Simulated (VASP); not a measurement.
# Be (P6_3/mmc) in VASP: relaxation of cell and atoms with LDA

Aim: the relaxation of cell and atoms of Be with LDA.

Everything below comes from runs of VASP 6.6.1. Logs are shortened: lines on timing, memory, paths and dates and some standing lists are left out, and cuts for length are marked.

## 1. The cell of the first run

Symmetry: P6_3/mmc, No. 194, hexagonal system. Conventional cell: a = 2.285 Å, b = 2.285 Å, c = 3.584 Å, α = 90.00°, β = 90.00°, γ = 120.00°. Within 2.9 Å of Be (site symmetry -6m2) lie 12 Be at 2.23 to 2.29 Å.

## 2. Relaxation of cell and atoms, LDA

Input file INCAR:

```
  PREC = Accurate
  ENCUT = 600
  EDIFF = 1E-7
  ISMEAR = -1
  SIGMA = 0.05
  LREAL = False
  LASPH = True
  NELM = 120
  ALGO = Normal
  ISIF = 3
  LWAVE = False
  LCHARG = False
  GGA = CA
  IBRION = 2
  NSW = 80
  EDIFFG = -0.02
  GGA_COMPAT = False
  NELMIN = 4
```

Input file KPOINTS:

```
Automatic mesh
0
Gamma
  9 9 5
```

Input file POSCAR:

```
Be
1.0
    2.2853000000      0.0000000000      0.0000000000
   -1.1426500000      1.9791300000      0.0000000000
    0.0000000000      0.0000000000      3.5842000000
Be
2
Direct
    0.3333333333      0.6666666667      0.2500000000
    0.6666666667      0.3333333333      0.7500000000
```

Potentials or basis: VASP PAW LDA potentials, release 64 (Be).

Launch:

```console
cat potpaw_LDA.64/Be/POTCAR > POTCAR
mpirun -np 1 vasp_std > vasp.out
```

OUTCAR:

```text
PREC = Accurate
   ENCUT = 600
   EDIFF = 1E-7
   ISMEAR = -1
   LREAL = False
   LASPH = True
   NELM = 120
   ISIF = 3
   GGA = CA
   IBRION = 2
   NSW = 80
   EDIFFG = -0.02
   NELMIN = 4

 ion  position               nearest neighbor table
   1  0.333  0.667  0.250-   2 2.23   2 2.23   2 2.23   2 2.23   2 2.23   2 2.23
   2  0.667  0.333  0.750-   1 2.23   1 2.23   1 2.23   1 2.23   1 2.23   1 2.23

  LATTYP: Found a hexagonal cell.
 ALAT       =     2.2853000000
 C/A-ratio  =     1.5683717674

  Lattice vectors:

 A1 = (   2.2853000000,   0.0000000000,   0.0000000000)
 A2 = (  -1.1426500000,   1.9791300000,   0.0000000000)
 A3 = (   0.0000000000,   0.0000000000,   3.5842000000)

Analysis of symmetry for initial positions (statically):
=====================================================================
 Subroutine PRICEL returns:
 Original cell was already a primitive cell.

 Routine SETGRP: Setting up the symmetry group for a
 hexagonal supercell.

 Subroutine GETGRP returns: Found 24 space group operations
 (whereof 12 operations were pure point group operations)
 out of a pool of 24 trial point group operations.

The static configuration has the point symmetry D_3d.
 The point group associated with its full space group is D_6h.

Analysis of symmetry for dynamics (positions and initial velocities):
=====================================================================
 Subroutine PRICEL returns:
 Original cell was already a primitive cell.

 Routine SETGRP: Setting up the symmetry group for a
 hexagonal supercell.

 Subroutine GETGRP returns: Found 24 space group operations
 (whereof 12 operations were pure point group operations)
 out of a pool of 24 trial point group operations.

The dynamic configuration has the point symmetry D_3d.
 The point group associated with its full space group is D_6h.

 Subroutine INISYM returns: Found 24 space group operations
 (whereof 12 operations are pure point group operations),
 and found     1 'primitive' translations

----------------------------------------------------------------------------------------

                                     Primitive cell

  volume of cell :      16.2110

  direct lattice vectors                    reciprocal lattice vectors
     2.285300000  0.000000000  0.000000000     0.437579311  0.252636259  0.000000000
    -1.142650000  1.979130000  0.000000000     0.000000000  0.505272519  0.000000000
     0.000000000  0.000000000  3.584200000     0.000000000  0.000000000  0.279002288

  length of vectors
     2.285300000  2.285301857  3.584200000     0.505272929  0.505272519  0.279002288

  position of ions in fractional coordinates (direct lattice)
     0.333333333  0.666666667  0.250000000
     0.666666667  0.333333333  0.750000000

  ion indices of the primitive-cell ions
   primitive index   ion index
                 1           1
                 2           2

----------------------------------------------------------------------------------------

 KPOINTS: Automatic mesh

Automatic generation of k-mesh.
 Grid dimensions read from file:
 generate k-points for:    9    9    5

 Generating k-lattice:

  Cartesian coordinates                     Fractional coordinates (reciprocal lattice)
     0.048619923  0.028070695  0.000000000     0.111111111  0.000000000  0.000000000
     0.000000000  0.056141391  0.000000000     0.000000000  0.111111111  0.000000000
     0.000000000  0.000000000  0.055800458     0.000000000  0.000000000  0.200000000

  Length of vectors
     0.056141437  0.056141391  0.055800458

  Shift w.r.t. Gamma in fractional coordinates (k-lattice)
     0.000000000  0.000000000  0.000000000

 Subroutine IBZKPT returns following result:
 ===========================================

 Found     36 irreducible k-points:

 Following reciprocal coordinates:
            Coordinates               Weight
  0.000000  0.000000  0.000000      1.000000
  0.111111  0.000000  0.000000      6.000000
  0.222222  0.000000  0.000000      6.000000
  0.333333  0.000000  0.000000      6.000000
  0.444444  0.000000  0.000000      6.000000
  0.111111  0.111111  0.000000      6.000000
[... 16 lines left out ...]
  0.333333  0.222222  0.200000     24.000000
  0.333333  0.333333  0.200000      4.000000
 [... further k-points ...]
   k-points           NKPTS =     36   k-points in BZ     NKDIM =     36   number of bands    NBANDS=      6
   number of dos      NEDOS =    301   number of ions     NIONS =      2
   total plane-waves  NPLWV =   9720
   dimension x,y,z NGX =    18 NGY =   18 NGZ =   30
   dimension x,y,z NGXF=    36 NGYF=   36 NGZF=   60
   ions per type =               2
   NGX,Y,Z   is equivalent  to a cutoff of  13.09, 13.09, 13.91 a.u.
   NGXF,Y,Z  is equivalent  to a cutoff of  26.19, 26.19, 27.83 a.u.
 SYSTEM =  unknown system
   PREC   = accura    normal or accurate (medium, high low for compatibility)
   ISTART =      0    job   : 0-new  1-cont  2-samecut
   ICHARG =      2    charge: 1-file 2-atom 10-const
   ISPIN  =      1    spin polarized calculation?
   LNONCOLLINEAR =      F non collinear calculations
   LSORBIT =      F    spin-orbit coupling
   LASPH  =      T    aspherical Exc in radial PAW
   ENCUT  =  600.0 eV  44.10 Ry    6.64 a.u.   4.56  4.56  7.16*2*pi/ulx,y,z
   NELM   =    120;   NELMIN=  4; NELMDL= -5     # of ELM steps
   EDIFF  = 0.1E-06   stopping-criterion for ELM
   LREAL  =      F    real-space projection
   EDIFFG = -.2E-01   stopping-criterion for IOM
   NSW    =     80    number of steps for IOM
   IBRION =      2    ionic relax: 0-MD 1-quasi-New 2-CG
   NFREE  =      1    steps in history (QN), initial steepest desc. (CG)
   ISIF   =      3    stress and relaxation
   ISYM   =      2    0-nonsym 1-usesym 2-fastsym
   POTIM  = 0.5000    time-step for ionic-motion
   TEBEG  =    0.0;   TEEND  =   0.0 temperature during run
   PSTRESS=    0.0 pullay stress
   NELECT =       4.0000    total number of electrons
   NUPDOWN=      -1.0000    fix difference up-down
   EMIN   =  10.00;   EMAX   =-10.00  energy-range for DOS
   EFERMI =   0.00;   METHOD = LEGACY
   ISMEAR =    -1;   SIGMA  =   0.05  broadening in eV -4-tet -1-fermi 0-gaus
   EFERMI_NEDOS =   21; number of points for ismear=-14 and -15
   IALGO  =     38    algorithm
   IMIX   =      4    mixing-type and parameters
     AMIX     =   0.40;   BMIX     =  1.00
     AMIX_MAG =   1.60;   BMIX_MAG =  1.00
  volume/ion in A,a.u.               =       8.11        54.70
  Fermi-wavevector in a.u.,A,eV,Ry     =   1.026813  1.940396 14.345248  1.054346
  Thomas-Fermi vector in A             =   2.160726
   LORBIT       =      0    0 simple, 1 ext, 2 COOP (PROOUT), +10 PAW based schemes
   GGA     = CA    functional components
   LHFCALC =     F    Hartree Fock is set to
   AEXX    =    0.0000 exact exchange contribution
   IVDW    =     0    specifies the selected vdW correction
   LEPSILON=     F    determine dielectric tensor
   LRPA    =     F    only Hartree local field effects (RPA)
 conjugate gradient relaxation of ions
 non-spin polarized calculation
  energy-cutoff  :      600.00
  volume of cell :       16.21
 maximum number of plane-waves:       554
   NGX =  9   NGY =  9   NGZ = 15

--------------------------------------- Ionic step        1  -------------------------------------------

 number of electron       4.0000000 magnetization

 Free energy of the ion-electron system (eV)
  ---------------------------------------------------
  ext. energy  EPLUGINS =         0.00000000
  ---------------------------------------------------
  free energy    TOTEN  =        -8.40333856 eV

  energy without entropy =       -8.40189784  energy(sigma->0) =       -8.40261820

------------------------ aborting loop because EDIFF is reached ----------------------------------------

  FORCE on cell =-STRESS in cart. coord.  units (eV):
  Direction    XX          YY          ZZ          XY          YZ          ZX
  --------------------------------------------------------------------------------------
  -------------------------------------------------------------------------------------
  Total       -0.6986905     -0.6986920     -1.0227106      0.0000000     -0.0000000      0.0000000
  in kB      -69.0534946    -69.0536442   -101.0772848      0.0000000     -0.0000000      0.0000000
  external PRESSURE =     -79.7281412 kB  Pullay stress =       0.0000000 kB

 VOLUME and BASIS-vectors are now :
 -----------------------------------------------------------------------------
  energy-cutoff  :      600.00
  volume of cell :       16.21
      direct lattice vectors                 reciprocal lattice vectors
     2.285300000  0.000000000  0.000000000     0.437579311  0.252636259  0.000000000
    -1.142650000  1.979130000  0.000000000     0.000000000  0.505272519  0.000000000
     0.000000000  0.000000000  3.584200000     0.000000000  0.000000000  0.279002288
[... 109 lines left out ...]
 POSITION                                       TOTAL-FORCE (eV/Angst)
 -----------------------------------------------------------------------------------
     -0.00000      1.29410      0.87088        -0.000000     -0.000000      0.000000
      1.12072      0.64705      2.61263         0.000000      0.000000      0.000000
 -----------------------------------------------------------------------------------
    total drift:                                0.000000     -0.000000      0.000000

  FREE ENERGIE OF THE ION-ELECTRON SYSTEM (eV)
  ---------------------------------------------------
  free  energy   TOTEN  =        -8.4313945077 eV

  energy  without entropy=       -8.4302392873  energy(sigma->0) =       -8.43081690

--------------------------------------- Ionic step        5  -------------------------------------------

 number of electron       4.0000000 magnetization

 Free energy of the ion-electron system (eV)
  ---------------------------------------------------
  ext. energy  EPLUGINS =         0.00000000
  ---------------------------------------------------
  free energy    TOTEN  =        -8.43150611 eV

  energy without entropy =       -8.43025914  energy(sigma->0) =       -8.43088262

 E-fermi :   6.8138     XC(G=0): -10.7645

 val. band max:        6.6141711710   @ k =   0.3333   0.1111   0.0000
 cond. band min:       6.8404274620   @ k =   0.3333   0.0000   0.0000
 fundamental gap:      0.2262562910
 Fermi energy:         6.8137647282

 k-point     1 :       0.0000    0.0000    0.0000
  band No.  band energies     occupation
      1      -4.3088      2.00000
      2       2.6291      2.00000
      3       8.6881      0.00000
      4      23.1895      0.00000
      5      23.1895      0.00000
      6      26.1708      0.00000

 k-point     2 :       0.1111    0.0000    0.0000
  band No.  band energies     occupation
      1      -3.9569      2.00000
      2       3.1031      2.00000
      3       8.7476      0.00000
      4      20.7225      0.00000
      5      21.5063      0.00000
      6      26.2027      0.00000
[... 181 lines left out ...]
 k-point    23 :       0.3333    0.2222    0.2000
  band No.  band energies     occupation
      1       2.6920      2.00000
      2       5.7609      2.00000
      3       8.5644      0.00000
      4      11.4507      0.00000
      5      13.2330      0.00000
      6      16.2926      0.00000

 k-point    24 :       0.3333    0.3333    0.2000
  band No.  band energies     occupation
      1       4.9752      2.00000
      2       6.0068      2.00000
      3       6.0068      2.00000
      4      11.8101      0.00000
      5      13.9023      0.00000
      6      13.9023      0.00000

 [... further k-points ...]

------------------------ aborting loop because EDIFF is reached ----------------------------------------

  FORCE on cell =-STRESS in cart. coord.  units (eV):
  Direction    XX          YY          ZZ          XY          YZ          ZX
  --------------------------------------------------------------------------------------
  -------------------------------------------------------------------------------------
  Total        0.0069589      0.0069589      0.0265909      0.0000000      0.0000000      0.0000000
  in kB        0.7363453      0.7363468      2.8136845      0.0000000      0.0000000      0.0000000
  external PRESSURE =       1.4287922 kB  Pullay stress =       0.0000000 kB

 VOLUME and BASIS-vectors are now :
 -----------------------------------------------------------------------------
  energy-cutoff  :      600.00
  volume of cell :       15.14
      direct lattice vectors                 reciprocal lattice vectors
     2.238689884  0.000000000  0.000000000     0.446689828  0.257896225 -0.000000000
    -1.119344942  1.938764325 -0.000000000    -0.000000000  0.515792449  0.000000000
     0.000000000 -0.000000000  3.488582946    -0.000000000  0.000000000  0.286649340

 POSITION                                       TOTAL-FORCE (eV/Angst)
 -----------------------------------------------------------------------------------
     -0.00000      1.29251      0.87215        -0.000000     -0.000000      0.000000
      1.11934      0.64625      2.61644         0.000000      0.000000      0.000000
 -----------------------------------------------------------------------------------
    total drift:                                0.000000     -0.000000      0.000000

  FREE ENERGIE OF THE ION-ELECTRON SYSTEM (eV)
  ---------------------------------------------------
  free  energy   TOTEN  =        -8.4315061076 eV

  energy  without entropy=       -8.4302591388  energy(sigma->0) =       -8.43088262

 reached required accuracy - stopping structural energy minimisation
```

Run time: 11 s. Hardware: 1 thread of Intel Xeon 8481C, shared host; peak memory 0.12 GiB.

What came out:

* Free energy: -8.4315 eV
* Relaxed volume: 7.57 Å³/atom
* Relaxed cell: a = 2.239 Å, b = 2.239 Å, c = 3.489 Å, α = 90.00°, β = 90.00°, γ = 120.00°
* Space group after relaxing (to 0.1 Å): P6_3/mmc (No. 194)
* Energy gained by relaxing: 14.1 meV/atom
* Ionic steps: 5
* Pressure after relaxing: 0.1 GPa
* Band gap on the k mesh: zero (bands 2 and 3 overlap by 2.21 eV)

The path:
```tsv
step	energy change (eV)	largest force (eV/Å)	pressure (GPa)	volume (Å³)
1	0.0000	0.0000	-7.97	16.21
2	-0.0277	0.0000	-1.04	15.28
3	-0.0281	0.0000	-0.13	15.18
4	-0.0281	0.0000	0.05	15.16
5	-0.0282	0.0000	0.14	15.14
```

Final structure:
```yaml
crystal:
  lattice:
    - [2.23869, 0.00000, 0.00000]
    - [-1.11934, 1.93876, 0.00000]
    - [0.00000, 0.00000, 3.48858]
  atoms:
    - { symbol: Be, position: [0.33333, 0.66667, 0.25000] }
    - { symbol: Be, position: [0.66667, 0.33333, 0.75000] }
```

The gap in the log of VASP goes by the Fermi energy; the results here count the filled bands.